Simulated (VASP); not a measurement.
Wanted: the native input for a VASP 6.6.1 run.

```
Task                   : relaxation of cell and atoms
Functional             : PBE
Potentials or basis    : VASP PAW PBE potentials, release 64 (Sr_sv)
Cutoff                 : 600 eV
k mesh                 : 18 × 18 × 18
Occupations            : gaussian, width 0.1 eV
Spin                   : no spin polarisation
Dipole correction      : no
Further INCAR settings : ALGO = Fast; EDIFF = 1e-07; IBRION = 2; EDIFFG = -0.01; NSW = 100; ISIF = 3
```

The structure of Sr lies in POSCAR:

```
Sr
1.0
   -2.1156207587      2.1156207587      3.0659596971
    2.1156207587     -2.1156207587      3.0659596971
    2.1156207587      2.1156207587     -3.0659596971
Sr
1
Direct
    0.5000000000      0.5000000000      0.0000000000
```

The cell was generated, and may not be a known phase.

One way to write it, as run:

INCAR

```
SYSTEM = Sr
PREC = Accurate
ENCUT = 600
EDIFF = 1E-7
ISMEAR = 0
SIGMA = 0.1
LREAL = .FALSE.
LASPH = .TRUE.
NELM = 60
ALGO = Fast
ISIF = 3
LWAVE = .FALSE.
LCHARG = .FALSE.
GGA = PE
IBRION = 2
NSW = 100
EDIFFG = -0.01
```

KPOINTS

```
Automatic mesh
0
G
  18 18 18
  0 0 0
```

Potentials or basis: VASP PAW PBE potentials, release 64 (Sr_sv).

Command:

```sh
$ cat potpaw_PBE.64/Sr_sv/POTCAR > POTCAR
$ mpirun -np 1 vasp_std > vasp.out
```

It gave:

```json
{
  "Relaxed volume": "54.82 Å³/atom",
  "Relaxed cell": "a = 4.264 Å, b = 4.264 Å, c = 4.264 Å, α = 120.00°, β = 120.00°, γ = 89.99°",
  "Space group after relaxing (to 0.1 Å)": "Fm-3m (No. 225)",
  "Energy gained by relaxing": "0.4 meV/atom",
  "Ionic steps": "7",
  "Pressure after relaxing": "0.0 GPa",
  "Band gap on the k mesh": "zero (bands 5 and 6 overlap by 0.04 eV)"
}
```

Wall time 15 min on 1 thread of Intel(R) Xeon(R) Platinum 8488C (Sapphire Rapids), with other jobs on the host, peak memory 0.48 GiB.
